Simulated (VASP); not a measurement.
Set up this calculation in VASP 6.6.1, as the native input.

- Task: single point
- Functional: PBE
- Potentials or basis: VASP PAW PBE potentials, release 64 (W_sv, O_h, S)
- Cutoff: 1000 eV
- k mesh: 12 × 12 × 1
- Occupations: fermi-dirac, width 0.02 eV
- Spin: no spin polarisation
- Dipole correction: yes
- Further INCAR settings: ALGO = Normal; EDIFF = 1e-06; NBANDS = 20; NELMDL = -8

The structure of WSO lies in POSCAR:

```
WSO
1.0
    2.9920685194      0.0000000000      0.0000000000
   -1.4960342597      2.6171194212      0.0000000000
    0.0000000000      0.0000000000     30.2124244000
W O S
1 1 1
Direct
    0.3336242868      0.6672485736      0.3030699131
    0.6663909770      0.3327819540      0.3411082729
    0.6666514028      0.3333028057      0.2494938889
```

This cell differs from its parent crystal: uniaxial y strain +1.0%.

These files were run (other wordings do the same):

INCAR

```
PREC = Accurate
ENCUT = 1000
EDIFF = 1E-6
ISMEAR = -1
SIGMA = 0.02
LREAL = F
LASPH = T
NELM = 120
ALGO = Normal
ISIF = 2
LWAVE = F
LCHARG = F
LDIPOL = T
IDIPOL = 3
DIPOL = 0.5 0.5 0.298
GGA = PE
NBANDS = 20
GGA_COMPAT = F
NELMDL = -8
```

KPOINTS

```
Automatic mesh
0
Gamma
  12 12 1
```

Potentials or basis: VASP PAW PBE potentials, release 64 (W_sv, O_h, S).

Launch:

```console
$ cat potpaw_PBE.64/W_sv/POTCAR potpaw_PBE.64/O_h/POTCAR potpaw_PBE.64/S/POTCAR > POTCAR
$ mpirun -np 1 vasp_std > vasp.out
```

It gave:

* Largest force: 0.507 eV/Å
* Band gap on the k mesh: 1.44 eV (least direct gap 2.26 eV)

Caveat: the cell differs from its parent crystal (uniaxial y strain +1.0%); spin-orbit coupling is left out, which moves the levels of the heavy elements.

It took 16 min on 1 thread of Intel(R) Xeon(R) Platinum 8488C (Sapphire Rapids) (shared host), peak memory 1.1 GiB.
